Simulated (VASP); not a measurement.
InP, 2 atoms in the cell. The cell holds a slab with vacuum, 2 atoms: a = 4.434 Å, b = 4.434 Å, c = 28.000 Å, α = 90.00°, β = 90.00°, γ = 120.00°. 

| Property | Result |
| --- | --- |
| Program | VASP 6.6.1 |
| Task | single point |
| Functional | PBE |
| Potentials or basis | VASP PAW PBE potentials, release 64 (In_d, P) |
| Cutoff | 400 eV |
| k mesh | 9 × 9 × 1 |
| Occupations | gaussian, width 0.02 eV |
| Spin | no spin polarisation |
| Dipole correction | yes |
| Further INCAR settings | ALGO = Normal; EDIFF = 1e-06; NBANDS = 16; NELMDL = -8 |

Potentials or basis: VASP PAW PBE potentials, release 64 (In_d, P).

The run is started by

```bash
$ cat potpaw_PBE.64/In_d/POTCAR potpaw_PBE.64/P/POTCAR > POTCAR
$ mpirun -np 1 vasp_std > vasp.out
```

Hardware: 1 thread of Intel Xeon 8259CL, on a shared host.

Task: Estimate the wall time of this run.

Result: It took 5 min on 1 thread of Intel Xeon 8259CL, with other jobs on the host, peak memory 0.45 GiB. Counts: scf iterations 26, k points 12.
